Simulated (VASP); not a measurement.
# MgSe (P6_3mc) in VASP: further runs

The runs below take MgSe through electric field gradients, with PBE.

Everything below comes from runs of VASP 6.6.1. Logs are shortened: lines on timing, memory, paths and dates and some standing lists are left out, and cuts for length are marked.

## 1. The cell of the first run

It takes space group P6_3mc (No. 186, hexagonal). The conventional cell has a = 4.095 Å, b = 4.095 Å, c = 6.817 Å, α = 90.00°, β = 90.00°, γ = 120.00°. Within 3.3 Å of Mg (site symmetry 3m) lie 4 Se at 2.51 to 2.58 Å. Se (site symmetry 3m) has 4 Mg at 2.51 to 2.58 Å within 3.3 Å.

## 2. Electric field gradients, PBE (equal xx and yy strain of -3 %)

File INCAR:

```
ALGO     = Normal         # electronic algorithm
EDIFF    = 1E-8           # SCF threshold, eV
ENCUT    = 520            # plane-wave cutoff, eV
GGA      = PE             # functional
GGA_COMPAT= False        
ISIF     = 2              # what is computed and relaxed
ISMEAR   = -1             # smearing method
LASPH    = True           # aspherical terms in the spheres
LCHARG   = False          # write CHGCAR
LEFG     = True         
LREAL    = False          # projectors in reciprocal space
LWAVE    = False          # write WAVECAR
NBANDS   = 16             # bands
NELM     = 120            # most SCF steps
PREC     = Accurate       # precision mode
SIGMA    = 0.01           # smearing width, eV
```

File KPOINTS:

```
k-points
0
Gamma
  7 7 4
```

File POSCAR:

```
MgSe
1.0
    4.0948231969      0.0000000000      0.0000000000
   -2.0474115985      3.5462209126      0.0000000000
    0.0000000000      0.0000000000      6.8167178300
Mg Se
2 2
Direct
    0.6666666667      0.3333333333      0.4983122400
    0.3333333333      0.6666666667      0.9983122400
    0.6666666667      0.3333333333      0.8766877600
    0.3333333333      0.6666666667      0.3766877600
```

Potentials or basis: VASP PAW PBE potentials, release 64 (Mg, Se).

The run is started by

```
$ cat potpaw_PBE.64/Mg/POTCAR potpaw_PBE.64/Se/POTCAR > POTCAR
$ mpirun -np 1 vasp_std > vasp.out
```

OUTCAR:

```text
EDIFF = 1E-8
   ENCUT = 520
   GGA = PE
   ISIF = 2
   ISMEAR = -1
   LASPH = True
   LREAL = False
   NELM = 120
   PREC = Accurate

 ion  position               nearest neighbor table
   1  0.667  0.333  0.498-   4 2.51   4 2.51   4 2.51   3 2.58
   2  0.333  0.667  0.998-   3 2.51   3 2.51   3 2.51   4 2.58
   3  0.667  0.333  0.877-   2 2.51   2 2.51   2 2.51   1 2.58
   4  0.333  0.667  0.377-   1 2.51   1 2.51   1 2.51   2 2.58

  LATTYP: Found a hexagonal cell.
 ALAT       =     4.0948231969
 C/A-ratio  =     1.6647160334

  Lattice vectors:

 A1 = (   4.0948231969,   0.0000000000,   0.0000000000)
 A2 = (  -2.0474115985,   3.5462209126,   0.0000000000)
 A3 = (   0.0000000000,   0.0000000000,   6.8167178300)

Analysis of symmetry for initial positions (statically):
=====================================================================
 Subroutine PRICEL returns:
 Original cell was already a primitive cell.

 Routine SETGRP: Setting up the symmetry group for a
 hexagonal supercell.

 Subroutine GETGRP returns: Found 12 space group operations
 (whereof  6 operations were pure point group operations)
 out of a pool of 24 trial point group operations.

The static configuration has the point symmetry C_3v.
 The point group associated with its full space group is C_6v.

Analysis of symmetry for dynamics (positions and initial velocities):
=====================================================================
 Subroutine PRICEL returns:
 Original cell was already a primitive cell.

 Routine SETGRP: Setting up the symmetry group for a
 hexagonal supercell.

 Subroutine GETGRP returns: Found 12 space group operations
 (whereof  6 operations were pure point group operations)
 out of a pool of 24 trial point group operations.

The dynamic configuration has the point symmetry C_3v.
 The point group associated with its full space group is C_6v.

 Subroutine INISYM returns: Found 12 space group operations
 (whereof  6 operations are pure point group operations),
 and found     1 'primitive' translations

----------------------------------------------------------------------------------------

                                     Primitive cell

  volume of cell :      98.9866

  direct lattice vectors                    reciprocal lattice vectors
     4.094823197  0.000000000  0.000000000     0.244210788  0.140995164  0.000000000
    -2.047411599  3.546220913  0.000000000     0.000000000  0.281990328  0.000000000
     0.000000000  0.000000000  6.816717830     0.000000000  0.000000000  0.146698165

  length of vectors
     4.094823197  4.094823197  6.816717830     0.281990328  0.281990328  0.146698165

  position of ions in fractional coordinates (direct lattice)
     0.666666667  0.333333333  0.498312240
     0.333333333  0.666666667  0.998312240
     0.666666667  0.333333333  0.876687760
     0.333333333  0.666666667  0.376687760

  ion indices of the primitive-cell ions
   primitive index   ion index
                 1           1
                 2           2
                 3           3
                 4           4

----------------------------------------------------------------------------------------

 KPOINTS: k-points

Automatic generation of k-mesh.
 Grid dimensions read from file:
 generate k-points for:    7    7    4

 Generating k-lattice:

  Cartesian coordinates                     Fractional coordinates (reciprocal lattice)
     0.034887255  0.020142166  0.000000000     0.142857143  0.000000000  0.000000000
     0.000000000  0.040284333  0.000000000     0.000000000  0.142857143  0.000000000
     0.000000000  0.000000000  0.036674541     0.000000000  0.000000000  0.250000000

  Length of vectors
     0.040284333  0.040284333  0.036674541

[... 39 lines left out ...]
   ions per type =               2   2
   NGX,Y,Z   is equivalent  to a cutoff of  12.18, 12.18, 13.17 a.u.
   NGXF,Y,Z  is equivalent  to a cutoff of  24.36, 24.36, 26.34 a.u.
 SYSTEM =  unknown system
   PREC   = accura    normal or accurate (medium, high low for compatibility)
   ISTART =      0    job   : 0-new  1-cont  2-samecut
   ICHARG =      2    charge: 1-file 2-atom 10-const
   ISPIN  =      1    spin polarized calculation?
   LNONCOLLINEAR =      F non collinear calculations
   LSORBIT =      F    spin-orbit coupling
   LASPH  =      T    aspherical Exc in radial PAW
   ENCUT  =  520.0 eV  38.22 Ry    6.18 a.u.   7.61  7.61 12.67*2*pi/ulx,y,z
   NELM   =    120;   NELMIN=  2; NELMDL= -5     # of ELM steps
   EDIFF  = 0.1E-07   stopping-criterion for ELM
   LREAL  =      F    real-space projection
   EDIFFG = 0.1E-06   stopping-criterion for IOM
   NSW    =      0    number of steps for IOM
   IBRION =     -1    ionic relax: 0-MD 1-quasi-New 2-CG
   NFREE  =      0    steps in history (QN), initial steepest desc. (CG)
   ISIF   =      2    stress and relaxation
   ISYM   =      2    0-nonsym 1-usesym 2-fastsym
   POTIM  = 0.5000    time-step for ionic-motion
   TEBEG  =    0.0;   TEEND  =   0.0 temperature during run
   PSTRESS=    0.0 pullay stress
   NELECT =      16.0000    total number of electrons
   NUPDOWN=      -1.0000    fix difference up-down
   EMIN   =  10.00;   EMAX   =-10.00  energy-range for DOS
   EFERMI =   0.00;   METHOD = LEGACY
   ISMEAR =    -1;   SIGMA  =   0.01  broadening in eV -4-tet -1-fermi 0-gaus
   EFERMI_NEDOS =   21; number of points for ismear=-14 and -15
   IALGO  =     38    algorithm
   IMIX   =      4    mixing-type and parameters
     AMIX     =   0.40;   BMIX     =  1.00
     AMIX_MAG =   1.60;   BMIX_MAG =  1.00
  volume/ion in A,a.u.               =      24.75       167.00
  Fermi-wavevector in a.u.,A,eV,Ry     =   0.891777  1.685213 10.820244  0.795266
  Thomas-Fermi vector in A             =   2.013640
   LORBIT       =      0    0 simple, 1 ext, 2 COOP (PROOUT), +10 PAW based schemes
   GGA     = PE    functional components
   LHFCALC =     F    Hartree Fock is set to
   AEXX    =    0.0000 exact exchange contribution
   IVDW    =     0    specifies the selected vdW correction
   LEPSILON=     F    determine dielectric tensor
   LRPA    =     F    only Hartree local field effects (RPA)
 non-spin polarized calculation
  energy-cutoff  :      520.00
  volume of cell :       98.99
 maximum number of plane-waves:      2714
   NGX = 15   NGY = 15   NGZ = 25

 number of electron      15.9999998 magnetization

 Free energy of the ion-electron system (eV)
  ---------------------------------------------------
  ext. energy  EPLUGINS =         0.00000000
  ---------------------------------------------------
  free energy    TOTEN  =       -14.92685660 eV

  energy without entropy =      -14.92685660  energy(sigma->0) =      -14.92685660

 E-fermi :   1.3232     XC(G=0):  -8.4054

 val. band max:        1.0669074289   @ k =   0.0000   0.0000   0.0000
 cond. band min:       4.0118811872   @ k =   0.0000   0.0000   0.0000
 fundamental gap:      2.9449737583
 Fermi energy:         1.3232208158

 k-point     1 :       0.0000    0.0000    0.0000
  band No.  band energies     occupation
      1     -10.7763      2.00000
      2     -10.1613      2.00000
      3      -2.3875      2.00000
      4       0.6533      2.00000
      5       0.6533      2.00000
      6       1.0283      2.00000
[... 433 lines left out ...]
      3      -1.9333      2.00000
      4      -1.9333      2.00000
      5      -0.8773      2.00000
      6      -0.8773      2.00000
[... 8 lines left out ...]
     15       9.7318      0.00000
     16       9.7318      0.00000

------------------------ aborting loop because EDIFF is reached ----------------------------------------

  FORCE on cell =-STRESS in cart. coord.  units (eV):
  Direction    XX          YY          ZZ          XY          YZ          ZX
  --------------------------------------------------------------------------------------
  -------------------------------------------------------------------------------------
  Total        3.4838110      3.4838110      1.5404778     -0.0000000      0.0000000      0.0000000
  in kB       56.3882876     56.3882876     24.9338744     -0.0000000      0.0000000      0.0000000
  external PRESSURE =      45.9034832 kB  Pullay stress =       0.0000000 kB

 VOLUME and BASIS-vectors are now :
 -----------------------------------------------------------------------------
  energy-cutoff  :      520.00
  volume of cell :       98.99
      direct lattice vectors                 reciprocal lattice vectors
     4.094823197  0.000000000  0.000000000     0.244210788  0.140995164  0.000000000
    -2.047411599  3.546220913  0.000000000     0.000000000  0.281990328  0.000000000
     0.000000000  0.000000000  6.816717830     0.000000000  0.000000000  0.146698165

 POSITION                                       TOTAL-FORCE (eV/Angst)
 -----------------------------------------------------------------------------------
      2.04741      1.18207      3.39685         0.000000     -0.000000      0.239479
     -0.00000      2.36415      6.80521        -0.000000      0.000000      0.239479
      2.04741      1.18207      5.97613        -0.000000      0.000000     -0.239479
     -0.00000      2.36415      2.56777         0.000000     -0.000000     -0.239479
 -----------------------------------------------------------------------------------
    total drift:                               -0.000000     -0.000000     -0.000492

  FREE ENERGIE OF THE ION-ELECTRON SYSTEM (eV)
  ---------------------------------------------------
  free  energy   TOTEN  =       -14.9268566033 eV

  energy  without entropy=      -14.9268566033  energy(sigma->0) =      -14.92685660

 Electric field gradients (V/A^2)
---------------------------------------------------------------------
 ion       V_xx      V_yy      V_zz      V_xy      V_xz      V_yz
---------------------------------------------------------------------
   1      -2.155    -2.155     4.311     0.000     0.000    -0.000
   2      -2.155    -2.155     4.311     0.000    -0.000     0.000
   3      -7.747    -7.748    15.495    -0.000    -0.000     0.000
   4      -7.747    -7.748    15.495    -0.000     0.000    -0.000
---------------------------------------------------------------------

 Electric field gradients after diagonalization (V/A^2)
 (convention: |V_zz| > |V_xx| > |V_yy|)
----------------------------------------------------------------------
 ion       V_xx      V_yy      V_zz     asymmetry (V_yy - V_xx)/ V_zz
----------------------------------------------------------------------
   1      -2.155    -2.155     4.311       0.000
   2      -2.155    -2.155     4.311       0.000
   3      -7.748    -7.747    15.495       0.000
   4      -7.748    -7.747    15.495       0.000
----------------------------------------------------------------------

           NMR quadrupolar parameters

 Cq : quadrupolar parameter    Cq=e*Q*V_zz/h
 eta: asymmetry parameters     (V_yy - V_xx)/ V_zz
 Q  : nuclear electric quadrupole moment in mb (millibarn)
----------------------------------------------------------------------
 ion       Cq(MHz)       eta       Q (mb)
----------------------------------------------------------------------
   1       0.010       0.000       1.000
   2       0.010       0.000       1.000
   3       0.037       0.000       1.000
   4       0.037       0.000       1.000
----------------------------------------------------------------------
```

Wall time 24 s (1 thread of Intel Xeon 6975P-C (Granite Rapids), shared host); peak memory 0.22 GiB.

Results:

- Free energy: -14.9269 eV
- Pressure: 4.6 GPa
- Largest force: 0.239 eV/Å
- Band gap on the k mesh: 2.94 eV, direct

Forces on the atoms (eV/Å):
```
Mg   0.000  0.000  0.239
Mg   0.000  0.000  0.239
Se   0.000  0.000 -0.239
Se   0.000  0.000 -0.239
```

Stress tensor (GPa, compression positive):
```
5.64 0.00 0.00
0.00 5.64 0.00
0.00 0.00 2.49
```

Levels at points of the mesh, in eV from the valence-band top:
```
           k point  band 6  band 7  band 8  band 9  band 10  band 11
(0.00, 0.00, 0.00)   -0.04    0.00    0.00    2.94     4.29     7.08
(0.00, 0.00, 0.50)   -0.21   -0.21   -0.21    4.53     4.53     7.13
```

Electric field gradients, principal values (V/Å²):
```
atom   least  middle  greatest (by size)
1 Mg  -2.155  -2.155               4.311
2 Mg  -2.155  -2.155               4.311
3 Se  -7.747  -7.748              15.495
4 Se  -7.747  -7.748              15.495
```

Caveat: the cell differs from its parent crystal (equal xx and yy strain of -3 %); without QUAD_EFG the Cq values of the log hold for a quadrupole moment of 1 mb, not for the nuclei.

[end of part 1 of 2]
